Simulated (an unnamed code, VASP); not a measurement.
NaF in VASP and in the unnamed code

```xyz
2
Lattice="0.0000 2.4553 2.6561 2.4553 0.0000 2.6561 2.4553 2.4553 0.0000" Properties=species:S:1:pos:R:3 pbc="T T T"
Na    0.0000    0.0000    0.0000
F     1.2277    1.2277    1.3281
```

Change from the starting cell: epitaxial_xy strain -3.0%.

Alike in both runs: task single point; functional HSE06; k mesh 6 × 6 × 6; no spin polarisation.

|  | VASP | unnamed code |
| --- | --- | --- |
| version | VASP 6.6.1 | unnamed code |
| potentials or method | VASP PAW PBE potentials, release 64 (Na_pv, F) | plane waves, PAW |
| plane-wave cutoff (eV) | 520 | 420 |
| occupations | gaussian, width 0.01 eV | fixed |
| valence electrons in the cell | 14 | 16 |

|  | VASP | unnamed code | unnamed code less VASP |
| --- | --- | --- | --- |
| gap on the k mesh at the Fermi level (eV) | 7.64 | 7.66 | +0.027 |
| pressure (GPa) | 1.3 | 1.1 | -0.17 |
| traceless stress, the component that is largest in VASP (GPa) | -0.35 | -0.38 | -0.033 |

VASP's potentials hold 14 valence electrons a cell and the unnamed code's 16, so a difference there can come from the potentials and not from the codes. The unnamed code's warnings: stress exchange threshold loose, stress scf threshold loose.

How long it took:

- unnamed code: 39 s of wall time on 2 threads (processor not recorded), started by `dft run input.yaml --threads 2 --pin off --max-ram 2211MiB --backend cpu --events-out ev --progress --plain --runs-dir out`.

Each run was timed once on a host shared with other jobs, which can slow it. A run may also have computed things that aren't shown. The unnamed code was a development build.
